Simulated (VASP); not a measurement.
# InSbO (P-6m2) in VASP: a series of runs

Runs on InSbO. Level: PBE. Tasks: single point, relaxation of cell and atoms.

Program: VASP 6.6.1. These are calculated values, not measurements. Logs are shortened: lines on timing, memory, paths and dates and some standing lists are left out, and cuts for length are marked.

## 1. The cell of the first run

Symmetry: P-6m2, No. 187, hexagonal system. The conventional cell has a = 4.335 Å, b = 4.335 Å, c = 4.369 Å, α = 90.00°, β = 90.00°, γ = 120.00°. Within 4.4 Å of In (site symmetry -6m2) lie 6 Sb at 3.32 Å and 6 O at 3.32 Å and 8 In at 4.34 to 4.37 Å. Within 3.4 Å of Sb (site symmetry -6m2) lie 3 O at 2.50 Å and 6 In at 3.32 Å. Within 3.4 Å of O (site symmetry -6m2) lie 3 Sb at 2.50 Å and 6 In at 3.32 Å.

The cell was generated, and may not be a known phase.

## 2. Single point, PBE

INCAR reads:

```
SYSTEM = InSbO
PREC = Accurate
ENCUT = 520
EDIFF = 1E-7
ISMEAR = 0
SIGMA = 0.1
LREAL = .False.
LASPH = .True.
NELM = 100
ALGO = Normal
ISIF = 2
LWAVE = .False.
LCHARG = .True.
GGA = PE
LELF = .True.
LVHAR = .True.
NBANDS = 19
```

KPOINTS reads:

```
regular mesh
0
Gamma
  6 6 4
  0 0 0
```

POSCAR reads:

```
InSbO
1.0
    4.3353920400      0.0000000000      0.0000000000
   -2.1676960200      3.7545596400      0.0000000000
    0.0000000000      0.0000000000      4.3691201800
In Sb O
1 1 1
Direct
    0.0000000000      0.0000000000      0.0000000000
    0.3333333300      0.6666666700      0.5000000000
    0.6666666700      0.3333333300      0.5000000000
```

Potentials or basis: VASP PAW PBE potentials, release 64 (In_d, Sb, O).

Command:

```bash
$ cat potpaw_PBE.64/In_d/POTCAR potpaw_PBE.64/Sb/POTCAR potpaw_PBE.64/O/POTCAR > POTCAR
$ mpirun -np 1 vasp_std > vasp.out
```

OUTCAR:

```text
SYSTEM = InSbO
   PREC = Accurate
   ENCUT = 520
   EDIFF = 1E-7
   ISMEAR = 0
   LREAL = .False.
   LASPH = .True.
   NELM = 100
   ISIF = 2
   GGA = PE

 ion  position               nearest neighbor table
   1  0.000  0.000  0.000-   2 3.32   2 3.32   2 3.32   2 3.32   2 3.32   2 3.32
   2  0.333  0.667  0.500-   3 2.50   3 2.50   3 2.50   1 3.32   1 3.32   1 3.32   1 3.32   1 3.32
                             1 3.32
   3  0.667  0.333  0.500-   2 2.50   2 2.50   2 2.50

  LATTYP: Found a hexagonal cell.
 ALAT       =     4.3353920400
 C/A-ratio  =     1.0077797209

  Lattice vectors:

 A1 = (   4.3353920400,   0.0000000000,   0.0000000000)
 A2 = (  -2.1676960200,   3.7545596400,   0.0000000000)
 A3 = (   0.0000000000,   0.0000000000,   4.3691201800)

Analysis of symmetry for initial positions (statically):
=====================================================================
 Subroutine PRICEL returns:
 Original cell was already a primitive cell.

 Routine SETGRP: Setting up the symmetry group for a
 hexagonal supercell.

 Subroutine GETGRP returns: Found 12 space group operations
 (whereof 12 operations were pure point group operations)
 out of a pool of 24 trial point group operations.

The static configuration has the point symmetry D_3h.

Analysis of symmetry for dynamics (positions and initial velocities):
=====================================================================
 Subroutine PRICEL returns:
 Original cell was already a primitive cell.

 Routine SETGRP: Setting up the symmetry group for a
 hexagonal supercell.

 Subroutine GETGRP returns: Found 12 space group operations
 (whereof 12 operations were pure point group operations)
 out of a pool of 24 trial point group operations.

The dynamic configuration has the point symmetry D_3h.

 Subroutine INISYM returns: Found 12 space group operations
 (whereof 12 operations are pure point group operations),
 and found     1 'primitive' translations

----------------------------------------------------------------------------------------

                                     Primitive cell

  volume of cell :      71.1183

  direct lattice vectors                    reciprocal lattice vectors
     4.335392040  0.000000000  0.000000000     0.230659648  0.133171410  0.000000000
    -2.167696020  3.754559640  0.000000000     0.000000000  0.266342819  0.000000000
     0.000000000  0.000000000  4.369120180     0.000000000  0.000000000  0.228879033

  length of vectors
     4.335392040  4.335392038  4.369120180     0.266342819  0.266342819  0.228879033

  position of ions in fractional coordinates (direct lattice)
     0.000000000  0.000000000  0.000000000
     0.333333330  0.666666670  0.500000000
     0.666666670  0.333333330  0.500000000

  ion indices of the primitive-cell ions
   primitive index   ion index
                 1           1
                 2           2
                 3           3

----------------------------------------------------------------------------------------

 KPOINTS: regular mesh

Automatic generation of k-mesh.
 Grid dimensions read from file:
 generate k-points for:    6    6    4

 Generating k-lattice:

  Cartesian coordinates                     Fractional coordinates (reciprocal lattice)
     0.038443275  0.022195235  0.000000000     0.166666667  0.000000000  0.000000000
     0.000000000  0.044390470  0.000000000     0.000000000  0.166666667  0.000000000
     0.000000000  0.000000000  0.057219758     0.000000000  0.000000000  0.250000000

  Length of vectors
     0.044390470  0.044390470  0.057219758

  Shift w.r.t. Gamma in fractional coordinates (k-lattice)
     0.000000000  0.000000000  0.000000000

 Subroutine IBZKPT returns following result:
 ===========================================

 Found     21 irreducible k-points:

 Following reciprocal coordinates:
            Coordinates               Weight
  0.000000  0.000000  0.000000      1.000000
  0.166667  0.000000  0.000000      6.000000
  0.333333 -0.000000  0.000000      6.000000
  0.500000  0.000000  0.000000      3.000000
  0.166667  0.166667  0.000000      6.000000
  0.333333  0.166667  0.000000     12.000000
[... 13 lines left out ...]
  0.333333  0.166667  0.500000     12.000000
  0.333333  0.333333  0.500000      2.000000
   k-points           NKPTS =     21   k-points in BZ     NKDIM =     21   number of bands    NBANDS=     19
   number of dos      NEDOS =    301   number of ions     NIONS =      3
   total plane-waves  NPLWV =  32768
   dimension x,y,z NGX =    32 NGY =   32 NGZ =   32
   dimension x,y,z NGXF=    64 NGYF=   64 NGZF=   64
   ions per type =               1   1   1
   NGX,Y,Z   is equivalent  to a cutoff of  12.27, 12.27, 12.18 a.u.
   NGXF,Y,Z  is equivalent  to a cutoff of  24.54, 24.54, 24.35 a.u.
 SYSTEM =  InSbO
   PREC   = accura    normal or accurate (medium, high low for compatibility)
   ISTART =      0    job   : 0-new  1-cont  2-samecut
   ICHARG =      2    charge: 1-file 2-atom 10-const
   ISPIN  =      1    spin polarized calculation?
   LNONCOLLINEAR =      F non collinear calculations
   LSORBIT =      F    spin-orbit coupling
   LASPH  =      T    aspherical Exc in radial PAW
   ENCUT  =  520.0 eV  38.22 Ry    6.18 a.u.   8.06  8.06  8.12*2*pi/ulx,y,z
   NELM   =    100;   NELMIN=  2; NELMDL= -5     # of ELM steps
   EDIFF  = 0.1E-06   stopping-criterion for ELM
   LREAL  =      F    real-space projection
   EDIFFG = 0.1E-05   stopping-criterion for IOM
   NSW    =      0    number of steps for IOM
   IBRION =     -1    ionic relax: 0-MD 1-quasi-New 2-CG
   NFREE  =      0    steps in history (QN), initial steepest desc. (CG)
   ISIF   =      2    stress and relaxation
   ISYM   =      2    0-nonsym 1-usesym 2-fastsym
   POTIM  = 0.5000    time-step for ionic-motion
   TEBEG  =    0.0;   TEEND  =   0.0 temperature during run
   PSTRESS=    0.0 pullay stress
   NELECT =      24.0000    total number of electrons
   NUPDOWN=      -1.0000    fix difference up-down
   EMIN   =  10.00;   EMAX   =-10.00  energy-range for DOS
   EFERMI =   0.00;   METHOD = LEGACY
   ISMEAR =     0;   SIGMA  =   0.10  broadening in eV -4-tet -1-fermi 0-gaus
   EFERMI_NEDOS =   21; number of points for ismear=-14 and -15
   IALGO  =     38    algorithm
   IMIX   =      4    mixing-type and parameters
     AMIX     =   0.40;   BMIX     =  1.00
     AMIX_MAG =   1.60;   BMIX_MAG =  1.00
  volume/ion in A,a.u.               =      23.71       159.98
  Fermi-wavevector in a.u.,A,eV,Ry     =   1.139772  2.153857 17.675070  1.299081
  Thomas-Fermi vector in A             =   2.276475
   LORBIT       =      0    0 simple, 1 ext, 2 COOP (PROOUT), +10 PAW based schemes
   GGA     = PE    functional components
   LHFCALC =     F    Hartree Fock is set to
   AEXX    =    0.0000 exact exchange contribution
   IVDW    =     0    specifies the selected vdW correction
   LEPSILON=     F    determine dielectric tensor
   LRPA    =     F    only Hartree local field effects (RPA)
 non-spin polarized calculation
 Gauss-broadening in eV      SIGMA  =   0.10
  energy-cutoff  :      520.00
  volume of cell :       71.12
 maximum number of plane-waves:      1934
   NGX = 17   NGY = 17   NGZ = 17

 number of electron      23.9999998 magnetization

 Free energy of the ion-electron system (eV)
  ---------------------------------------------------
  ext. energy  EPLUGINS =         0.00000000
  ---------------------------------------------------
  free energy    TOTEN  =       -12.00579814 eV

  energy without entropy =      -11.99523243  energy(sigma->0) =      -12.00051529

 E-fermi :   5.6728     XC(G=0):  -9.5655

 val. band max:        5.6564663567   @ k =   0.5000   0.0000   0.5000
 cond. band min:       5.7011569608   @ k =   0.3333  -0.0000   0.0000
 fundamental gap:      0.0446906042
 Fermi energy:         5.6728492268

 k-point     1 :       0.0000    0.0000    0.0000
  band No.  band energies     occupation
      1     -11.7346      2.00000
      2      -8.9506      2.00000
      3      -8.9506      2.00000
      4      -8.9476      2.00000
      5      -8.9259      2.00000
      6      -8.9259      2.00000
[... 11 lines left out ...]
     18      12.6146      0.00000
     19      15.6862      0.00000

 k-point     2 :       0.1667    0.0000    0.0000
  band No.  band energies     occupation
      1     -11.6848      2.00000
      2      -8.9540      2.00000
      3      -8.9434      2.00000
      4      -8.9425      2.00000
      5      -8.9313      2.00000
      6      -8.9268      2.00000
[... 11 lines left out ...]
     18      11.5291      0.00000
     19      14.3207      0.00000

 k-point     3 :       0.3333   -0.0000    0.0000
  band No.  band energies     occupation
      1     -11.5813      2.00000
      2      -8.9599      2.00000
      3      -8.9417      2.00000
      4      -8.9352      2.00000
      5      -8.9285      2.00000
      6      -8.9262      2.00000
[... 11 lines left out ...]
     18      11.8362      0.00000
     19      14.7549      0.00000

 k-point     4 :       0.5000    0.0000    0.0000
  band No.  band energies     occupation
      1     -11.5275      2.00000
      2      -8.9620      2.00000
      3      -8.9469      2.00000
      4      -8.9315      2.00000
      5      -8.9293      2.00000
      6      -8.9179      2.00000
[... 341 lines left out ...]
     18      14.1910      0.00000
     19      15.4243      0.00000

 k-point    20 :       0.3333    0.1667    0.5000
  band No.  band energies     occupation
      1     -11.5189      2.00000
      2      -8.9694      2.00000
      3      -8.9490      2.00000
      4      -8.9331      2.00000
      5      -8.9233      2.00000
      6      -8.8994      2.00000
[... 11 lines left out ...]
     18      15.5212      0.00000
     19      16.2664      0.00000

 k-point    21 :       0.3333    0.3333    0.5000
  band No.  band energies     occupation
      1     -11.4954      2.00000
      2      -8.9820      2.00000
      3      -8.9380      2.00000
      4      -8.9297      2.00000
      5      -8.9270      2.00000
      6      -8.8993      2.00000
[... 11 lines left out ...]
     18      15.8537      0.00000
     19      16.5145      0.00000

------------------------ aborting loop because EDIFF is reached ----------------------------------------

  FORCE on cell =-STRESS in cart. coord.  units (eV):
  Direction    XX          YY          ZZ          XY          YZ          ZX
  --------------------------------------------------------------------------------------
  -------------------------------------------------------------------------------------
  Total       -3.6869492     -3.6869492     -0.6707421      0.0000000      0.0000000      0.0000000
  in kB      -83.0608485    -83.0608484    -15.1107066      0.0000000      0.0000000      0.0000000
  external PRESSURE =     -60.4108012 kB  Pullay stress =       0.0000000 kB

 VOLUME and BASIS-vectors are now :
 -----------------------------------------------------------------------------
  energy-cutoff  :      520.00
  volume of cell :       71.12
      direct lattice vectors                 reciprocal lattice vectors
     4.335392040  0.000000000  0.000000000     0.230659648  0.133171410  0.000000000
    -2.167696020  3.754559640  0.000000000     0.000000000  0.266342819  0.000000000
     0.000000000  0.000000000  4.369120180     0.000000000  0.000000000  0.228879033

 POSITION                                       TOTAL-FORCE (eV/Angst)
 -----------------------------------------------------------------------------------
      0.00000      0.00000      0.00000        -0.000000      0.000000      0.000000
     -0.00000      2.50304      2.18456        -0.000000      0.000000      0.000000
      2.16770      1.25152      2.18456         0.000000      0.000000      0.000000
 -----------------------------------------------------------------------------------
    total drift:                               -0.000025      0.000014     -0.000000

  FREE ENERGIE OF THE ION-ELECTRON SYSTEM (eV)
  ---------------------------------------------------
  free  energy   TOTEN  =       -12.0057981416 eV

  energy  without entropy=      -11.9952324316  energy(sigma->0) =      -12.00051529
```

It took 12 s on 1 thread of Intel Xeon 6975P-C (Granite Rapids), shared host; peak memory 0.19 GiB.

Results:

```yaml
Free_energy: -12.0058 eV
Pressure: -6.0 GPa
Band_gap_on_the_k_mesh: zero (bands 12 and 13 overlap by 1.94 eV)
```

Caveat: the stress differs along the axes, from -8 to -2 GPa; spin-orbit coupling is left out, which moves the levels of the heavy elements.

## 3. Relaxation of cell and atoms, PBE

INCAR reads:

```
PREC = Accurate ; ENCUT = 600
EDIFF = 1E-6 ; ISMEAR = 0
SIGMA = 0.1 ; LREAL = F
LASPH = T ; NELM = 100
ALGO = Normal ; ISIF = 3
LWAVE = F ; LCHARG = F
GGA = PE ; IBRION = 2
NSW = 90 ; EDIFFG = -0.04
```

KPOINTS reads:

```
regular mesh
0
Gamma
  6 6 4
```

POSCAR is that of step 2.

Potentials or basis: VASP PAW PBE potentials, release 64 (In_d, Sb, O).

Command:

```bash
$ cat potpaw_PBE.64/In_d/POTCAR potpaw_PBE.64/Sb/POTCAR potpaw_PBE.64/O/POTCAR > POTCAR
$ mpirun -np 1 vasp_std > vasp.out
```

Wall time 80 s (1 thread of Intel Xeon 6975P-C (Granite Rapids), shared host); peak memory 0.24 GiB.

Results (log left out):

```
Free energy                           : -12.4738 eV
Relaxed volume                        : 23.16 Å³/atom
Relaxed cell                          : a = 3.866 Å, b = 3.866 Å, c = 5.368 Å, α = 90.00°, β = 90.00°, γ = 120.00°
Space group after relaxing (to 0.1 Å) : P-6m2 (No. 187)
Energy gained by relaxing             : 155.6 meV/atom
Ionic steps                           : 9
Pressure after relaxing               : 0.0 GPa
Band gap on the k mesh                : zero (bands 12 and 13 overlap by 3.02 eV)
```

Stress tensor (GPa, compression positive):
```
 0.04  0.00  0.00
 0.00  0.04  0.00
 0.00  0.00 -0.10
```

The path:
| step | energy change (eV) | largest force (eV/Å) | pressure (GPa) | volume (Å³) |
| --- | --- | --- | --- | --- |
| 1 | 0.0000 | 0.0000 | -6.06 | 71.12 |
| 2 | -0.2352 | 0.0000 | 1.52 | 62.24 |
| 3 | -0.2355 | 0.0000 | 1.20 | 62.52 |
| 4 | -0.2816 | 0.0000 | 1.28 | 63.04 |
| 5 | -0.3994 | 0.0000 | 1.76 | 64.33 |
| 6 | -0.3903 | 0.0000 | 4.77 | 65.78 |
| 7 | -0.4335 | 0.0000 | 3.15 | 65.34 |
| 8 | -0.4654 | 0.0000 | 0.67 | 68.51 |
| 9 | -0.4669 | 0.0000 | -0.01 | 69.48 |

Final structure:
```
CELL_PARAMETERS angstrom
3.86620 0.00000 0.00000
-1.93310 3.34823 0.00000
0.00000 0.00000 5.36770
ATOMIC_POSITIONS crystal
In 0.00000 0.00000 0.00000
Sb 0.33333 0.66667 0.50000
O 0.66667 0.33333 0.50000
```

Levels at points of the mesh, in eV from the Fermi level:
```tsv
k point	band 10	band 11	band 12	band 13	band 14	band 15
(0.00, 0.00, 0.00)	-5.04	-4.65	-0.33	1.97	1.97	5.91
(0.50, 0.00, 0.00)	-3.80	-2.85	-1.28	-0.29	2.16	2.46
(0.00, 0.00, 0.50)	-5.04	-2.89	2.26	2.32	2.35	2.35
(0.50, 0.00, 0.50)	-4.39	-3.31	-1.48	0.05	2.81	3.14
```

Caveat: a cell axis changed by over 15 % at a fixed basis, so the end point is rough; spin-orbit coupling is left out, which moves the levels of the heavy elements.

The gap in the log of VASP goes by the Fermi energy; the results here count the filled bands.